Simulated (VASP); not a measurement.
# HfS2 in VASP: single point with LDA

Aim: the single point of HfS2 with LDA.

Everything below comes from runs of VASP 6.6.1. Logs are shortened: lines on timing, memory, paths and dates and some standing lists are left out, and cuts for length are marked.

### 1 The cell of the first run

The cell holds a slab with vacuum, 3 atoms: a = 3.565 Å, b = 3.565 Å, c = 25.217 Å, α = 90.00°, β = 90.00°, γ = 120.00°.

### 2 Single point, LDA

Contents of INCAR:

```
SYSTEM = HfS2
  PREC = Accurate
  ENCUT = 400
  EDIFF = 1E-6
  ISMEAR = 0
  SIGMA = 0.04
  LREAL = .False.
  LASPH = .True.
  NELM = 120
  ALGO = Normal
  ISIF = 2
  LWAVE = .False.
  LCHARG = .False.
  LDIPOL = .True.
  IDIPOL = 3
  DIPOL = 0.5 0.5 0.660
  NBANDS = 18
  GGA_COMPAT = .False.
  NELMDL = -8
```

Contents of KPOINTS:

```
Automatic mesh
0
Gamma
  12 12 1
  0 0 0
```

Contents of POSCAR:

```
HfS2
1.0
    3.5648895438      0.0000000000      0.0000000000
   -1.7824447719      3.0872849066      0.0000000000
    0.0000000000      0.0000000000     25.2173687089
S Hf
2 1
Direct
    0.3333333333      0.6666666667      0.6018109005
    0.6666666667      0.3333333333      0.7170048287
    1.0000000000      0.0000000000      0.6605671107
```

Potentials or basis: VASP PAW LDA potentials, release 64 (S, Hf_pv).

Started as:

```console
$ cat potpaw_LDA.64/S/POTCAR potpaw_LDA.64/Hf_pv/POTCAR > POTCAR
$ mpirun -np 1 vasp_std > vasp.out
```

OUTCAR:

```text
SYSTEM = HfS2
   PREC = Accurate
   ENCUT = 400
   EDIFF = 1E-6
   ISMEAR = 0
   LREAL = .False.
   LASPH = .True.
   NELM = 120
   ISIF = 2
   NELMDL = -8

 ion  position               nearest neighbor table
   1  0.333  0.667  0.602-   3 2.54   3 2.54   3 2.54
   2  0.667  0.333  0.717-   3 2.50   3 2.50   3 2.50
   3  0.000  0.000  0.661-   2 2.50   2 2.50   2 2.50   1 2.54   1 2.54   1 2.54

  LATTYP: Found a hexagonal cell.
 ALAT       =     3.5648895438
 C/A-ratio  =     7.0738148824

  Lattice vectors:

 A1 = (   3.5648895438,   0.0000000000,   0.0000000000)
 A2 = (  -1.7824447719,   3.0872849066,   0.0000000000)
 A3 = (   0.0000000000,   0.0000000000,  25.2173687089)

Analysis of symmetry for initial positions (statically):
=====================================================================
 Subroutine PRICEL returns:
 Original cell was already a primitive cell.

 Routine SETGRP: Setting up the symmetry group for a
 hexagonal supercell.

 Subroutine GETGRP returns: Found  6 space group operations
 (whereof  6 operations were pure point group operations)
 out of a pool of 24 trial point group operations.

The static configuration has the point symmetry C_3v.

Analysis of symmetry for dynamics (positions and initial velocities):
=====================================================================
 Subroutine PRICEL returns:
 Original cell was already a primitive cell.

 Routine SETGRP: Setting up the symmetry group for a
 hexagonal supercell.

 Subroutine GETGRP returns: Found  6 space group operations
 (whereof  6 operations were pure point group operations)
 out of a pool of 24 trial point group operations.

The dynamic configuration has the point symmetry C_3v.

 Subroutine INISYM returns: Found  6 space group operations
 (whereof  6 operations are pure point group operations),
 and found     1 'primitive' translations

----------------------------------------------------------------------------------------

                                     Primitive cell

  volume of cell :     277.5381

  direct lattice vectors                    reciprocal lattice vectors
     3.564889544  0.000000000  0.000000000     0.280513600  0.161954603  0.000000000
    -1.782444772  3.087284907  0.000000000     0.000000000  0.323909205  0.000000000
     0.000000000  0.000000000 25.217368709     0.000000000  0.000000000  0.039655208

  length of vectors
     3.564889544  3.564889544 25.217368709     0.323909205  0.323909205  0.039655208

  position of ions in fractional coordinates (direct lattice)
     0.333333333  0.666666667  0.601810900
     0.666666667  0.333333333  0.717004829
     0.000000000  0.000000000  0.660567111

  ion indices of the primitive-cell ions
   primitive index   ion index
                 1           1
                 2           2
                 3           3

----------------------------------------------------------------------------------------

 KPOINTS: Automatic mesh

Automatic generation of k-mesh.
 Grid dimensions read from file:
 generate k-points for:   12   12    1

 Generating k-lattice:

  Cartesian coordinates                     Fractional coordinates (reciprocal lattice)
     0.023376133  0.013496217  0.000000000     0.083333333  0.000000000  0.000000000
     0.000000000  0.026992434  0.000000000     0.000000000  0.083333333  0.000000000
     0.000000000  0.000000000  0.039655208     0.000000000  0.000000000  1.000000000

  Length of vectors
     0.026992434  0.026992434  0.039655208

  Shift w.r.t. Gamma in fractional coordinates (k-lattice)
     0.000000000  0.000000000  0.000000000

 Subroutine IBZKPT returns following result:
 ===========================================

 Found     19 irreducible k-points:

 Following reciprocal coordinates:
            Coordinates               Weight
  0.000000  0.000000  0.000000      1.000000
  0.083333  0.000000  0.000000      6.000000
  0.166667  0.000000  0.000000      6.000000
  0.250000  0.000000  0.000000      6.000000
  0.333333  0.000000  0.000000      6.000000
  0.416667  0.000000  0.000000      6.000000
[... 11 lines left out ...]
  0.333333  0.250000  0.000000     12.000000
  0.333333  0.333333  0.000000      2.000000
   k-points           NKPTS =     19   k-points in BZ     NKDIM =     19   number of bands    NBANDS=     18
   number of dos      NEDOS =    301   number of ions     NIONS =      3
   total plane-waves  NPLWV =  96768
   dimension x,y,z NGX =    24 NGY =   24 NGZ =  168
   dimension x,y,z NGXF=    48 NGYF=   48 NGZF=  336
   ions per type =               2   1
   NGX,Y,Z   is equivalent  to a cutoff of  11.19, 11.19, 11.08 a.u.
   NGXF,Y,Z  is equivalent  to a cutoff of  22.38, 22.38, 22.15 a.u.
 SYSTEM =  HfS2
   PREC   = accura    normal or accurate (medium, high low for compatibility)
   ISTART =      0    job   : 0-new  1-cont  2-samecut
   ICHARG =      2    charge: 1-file 2-atom 10-const
   ISPIN  =      1    spin polarized calculation?
   LNONCOLLINEAR =      F non collinear calculations
   LSORBIT =      F    spin-orbit coupling
   LASPH  =      T    aspherical Exc in radial PAW
   ENCUT  =  400.0 eV  29.40 Ry    5.42 a.u.   5.81  5.81 41.12*2*pi/ulx,y,z
   NELM   =    120;   NELMIN=  2; NELMDL= -8     # of ELM steps
   EDIFF  = 0.1E-05   stopping-criterion for ELM
   LREAL  =      F    real-space projection
   EDIFFG = 0.1E-04   stopping-criterion for IOM
   NSW    =      0    number of steps for IOM
   IBRION =     -1    ionic relax: 0-MD 1-quasi-New 2-CG
   NFREE  =      0    steps in history (QN), initial steepest desc. (CG)
   ISIF   =      2    stress and relaxation
   ISYM   =      2    0-nonsym 1-usesym 2-fastsym
   POTIM  = 0.5000    time-step for ionic-motion
   TEBEG  =    0.0;   TEEND  =   0.0 temperature during run
   PSTRESS=    0.0 pullay stress
   NELECT =      22.0000    total number of electrons
   NUPDOWN=      -1.0000    fix difference up-down
   EMIN   =  10.00;   EMAX   =-10.00  energy-range for DOS
   EFERMI =   0.00;   METHOD = LEGACY
   ISMEAR =     0;   SIGMA  =   0.04  broadening in eV -4-tet -1-fermi 0-gaus
   EFERMI_NEDOS =   21; number of points for ismear=-14 and -15
   IALGO  =     38    algorithm
   IMIX   =      4    mixing-type and parameters
     AMIX     =   0.40;   BMIX     =  1.00
     AMIX_MAG =   1.60;   BMIX_MAG =  1.00
  volume/ion in A,a.u.               =      92.51       624.31
  Fermi-wavevector in a.u.,A,eV,Ry     =   0.703248  1.328945  6.728857  0.494557
  Thomas-Fermi vector in A             =   1.788167
   LORBIT       =      0    0 simple, 1 ext, 2 COOP (PROOUT), +10 PAW based schemes
   GGA     = CA    functional components
   LHFCALC =     F    Hartree Fock is set to
   AEXX    =    0.0000 exact exchange contribution
   IVDW    =     0    specifies the selected vdW correction
   LEPSILON=     F    determine dielectric tensor
   LRPA    =     F    only Hartree local field effects (RPA)
 non-spin polarized calculation
 Gauss-broadening in eV      SIGMA  =   0.04
  energy-cutoff  :      400.00
  volume of cell :      277.54
 maximum number of plane-waves:      5064
 NGX is ok and might be reduce to    24
   NGX = 11   NGY = 11   NGZ = 83

 number of electron      22.0000002 magnetization

 dipolmoment           0.000000      0.000000     -0.011678 electrons x Angstroem

 Free energy of the ion-electron system (eV)
  ---------------------------------------------------
  ext. energy  EPLUGINS =         0.00000000
  ---------------------------------------------------
  free energy    TOTEN  =       -24.72872179 eV

  energy without entropy =      -24.72872179  energy(sigma->0) =      -24.72872179

 E-fermi :  -3.8405     XC(G=0):  -2.7434

 val. band max:       -4.0953951315   @ k =   0.0000   0.0000   0.0000
 cond. band min:      -3.1422313418   @ k =   0.5000   0.0000   0.0000
 fundamental gap:      0.9531637897
 Fermi energy:        -3.8404754460

 k-point     1 :       0.0000    0.0000    0.0000
  band No.  band energies     occupation
      1     -34.5695      2.00000
      2     -34.4453      2.00000
      3     -34.4453      2.00000
      4     -17.1502      2.00000
      5     -15.6487      2.00000
      6      -8.4904      2.00000
[... 10 lines left out ...]
     17       1.6082      0.00000
     18       1.8078      0.00000

 k-point     2 :       0.0833    0.0000    0.0000
  band No.  band energies     occupation
      1     -34.5663      2.00000
      2     -34.4620      2.00000
      3     -34.4490      2.00000
      4     -17.0621      2.00000
      5     -15.6528      2.00000
      6      -8.3917      2.00000
[... 10 lines left out ...]
     17       1.5639      0.00000
     18       2.0283      0.00000

 k-point     3 :       0.1667    0.0000    0.0000
  band No.  band energies     occupation
      1     -34.5575      2.00000
      2     -34.5072      2.00000
      3     -34.4592      2.00000
      4     -16.8146      2.00000
      5     -15.6624      2.00000
      6      -8.1245      2.00000
[... 10 lines left out ...]
     17       2.0634      0.00000
     18       2.4828      0.00000

 k-point     4 :       0.2500    0.0000    0.0000
  band No.  band energies     occupation
      1     -34.5693      2.00000
      2     -34.5443      2.00000
      3     -34.4730      2.00000
      4     -16.4639      2.00000
      5     -15.6635      2.00000
      6      -7.9487      2.00000
[... 10 lines left out ...]
     17       2.6995      0.00000
     18       3.0279      0.00000

 k-point     5 :       0.3333    0.0000    0.0000
  band No.  band energies     occupation
      1     -34.6292      2.00000
      2     -34.5324      2.00000
      3     -34.4868      2.00000
      4     -16.1326      2.00000
      5     -15.6046      2.00000
      6      -8.3681      2.00000
[... 10 lines left out ...]
     17       2.5325      0.00000
     18       3.3704      0.00000

 k-point     6 :       0.4167    0.0000    0.0000
  band No.  band energies     occupation
      1     -34.6727      2.00000
      2     -34.5235      2.00000
      3     -34.4968      2.00000
      4     -15.9821      2.00000
      5     -15.4309      2.00000
      6      -8.9298      2.00000
[... 10 lines left out ...]
     17       2.5984      0.00000
     18       2.6678      0.00000

 k-point     7 :       0.5000    0.0000    0.0000
  band No.  band energies     occupation
      1     -34.6885      2.00000
      2     -34.5202      2.00000
      3     -34.5005      2.00000
      4     -15.9559      2.00000
      5     -15.3270      2.00000
      6      -9.1601      2.00000
[... 10 lines left out ...]
     17       2.1960      0.00000
     18       3.4704      0.00000

 k-point     8 :       0.0833    0.0833    0.0000
  band No.  band energies     occupation
      1     -34.5602      2.00000
      2     -34.4922      2.00000
      3     -34.4568      2.00000
      4     -16.8940      2.00000
      5     -15.6599      2.00000
      6      -8.2048      2.00000
[... 10 lines left out ...]
     17       1.9394      0.00000
     18       2.3474      0.00000
[... 124 lines left out ...]
     17       3.4468      0.00000
     18       3.8233      0.00000

 k-point    15 :       0.3333    0.1667    0.0000
  band No.  band energies     occupation
      1     -34.6571      2.00000
      2     -34.5333      2.00000
      3     -34.5199      2.00000
      4     -15.8364      2.00000
      5     -15.4697      2.00000
      6      -8.6311      2.00000
[... 10 lines left out ...]
     17       3.1089      0.00000
     18       3.6389      0.00000

 k-point    16 :       0.4167    0.1667    0.0000
  band No.  band energies     occupation
      1     -34.6675      2.00000
      2     -34.5394      2.00000
      3     -34.5175      2.00000
      4     -15.8183      2.00000
      5     -15.3759      2.00000
      6      -8.8142      2.00000
[... 10 lines left out ...]
     17       3.1994      0.00000
     18       3.6408      0.00000

 k-point    17 :       0.2500    0.2500    0.0000
  band No.  band energies     occupation
      1     -34.6420      2.00000
      2     -34.5486      2.00000
      3     -34.5200      2.00000
      4     -15.7675      2.00000
      5     -15.5461      2.00000
      6      -8.3216      2.00000
[... 10 lines left out ...]
     17       3.7345      0.00000
     18       3.9277      0.00000

 k-point    18 :       0.3333    0.2500    0.0000
  band No.  band energies     occupation
      1     -34.6439      2.00000
      2     -34.5734      2.00000
      3     -34.5159      2.00000
      4     -15.7088      2.00000
      5     -15.4347      2.00000
      6      -8.4125      2.00000
[... 10 lines left out ...]
     17       3.7434      0.00000
     18       4.1260      0.00000

 k-point    19 :       0.3333    0.3333    0.0000
  band No.  band energies     occupation
      1     -34.6156      2.00000
      2     -34.6116      2.00000
      3     -34.5144      2.00000
      4     -15.6538      2.00000
      5     -15.4300      2.00000
      6      -8.0496      2.00000
[... 10 lines left out ...]
     17       3.8047      0.00000
     18       4.9047      0.00000

------------------------ aborting loop because EDIFF is reached ----------------------------------------

 vacuum level on the upper side and lower side of the slab       (xc-potential included)        -0.102         0.086

  FORCE on cell =-STRESS in cart. coord.  units (eV):
  Direction    XX          YY          ZZ          XY          YZ          ZX
  --------------------------------------------------------------------------------------
  -------------------------------------------------------------------------------------
  Total       -0.4017776     -0.4017776     -0.6649023      0.0000000      0.0000000      0.0000000
  in kB       -2.3193898     -2.3193898     -3.8383612      0.0000000      0.0000000      0.0000000
  external PRESSURE =      -2.8257136 kB  Pullay stress =       0.0000000 kB

 VOLUME and BASIS-vectors are now :
 -----------------------------------------------------------------------------
  energy-cutoff  :      400.00
  volume of cell :      277.54
      direct lattice vectors                 reciprocal lattice vectors
     3.564889544  0.000000000  0.000000000     0.280513600  0.161954603  0.000000000
    -1.782444772  3.087284907  0.000000000     0.000000000  0.323909205  0.000000000
     0.000000000  0.000000000 25.217368709     0.000000000  0.000000000  0.039655208

 POSITION                                       TOTAL-FORCE (eV/Angst)
 -----------------------------------------------------------------------------------
     -0.00000      2.05819     15.17609        -0.000000     -0.000000      0.479426
      1.78244      1.02909     18.08098         0.000000     -0.000000      0.049867
      0.00000      0.00000     16.65776        -0.000000      0.000000     -0.529293
 -----------------------------------------------------------------------------------
    total drift:                               -0.000000     -0.000000     -0.000047

  FREE ENERGIE OF THE ION-ELECTRON SYSTEM (eV)
  ---------------------------------------------------
  free  energy   TOTEN  =       -24.7287217905 eV

  energy  without entropy=      -24.7287217905  energy(sigma->0) =      -24.72872179

 vacuum level on the upper side and lower side of the slab         2.181         2.375
```

Wall time 43 s (1 thread of Intel Xeon 6975P-C (Granite Rapids), shared host); peak memory 0.25 GiB.

What came out:

```
Free energy            : -24.7287 eV
Largest force          : 0.529 eV/Å
Band gap on the k mesh : 0.95 eV (least direct gap 1.87 eV)
```

Forces on the atoms (eV/Å):
```
S    0.000  0.000  0.479
S    0.000  0.000  0.050
Hf   0.000  0.000 -0.529
```

Levels at points of the mesh, in eV from the valence-band top:
```csv
k point,band 8,band 9,band 10,band 11,band 12,band 13,band 14,band 15
"(0.00, 0.00, 0.00)",-2.75,-1.11,0.00,0.00,1.87,1.87,2.56,5.27
"(0.50, 0.00, 0.00)",-2.58,-2.57,-1.44,-1.06,0.95,4.11,4.26,6.06
```

Caveat: spin-orbit coupling is left out, which moves the levels of the heavy elements.
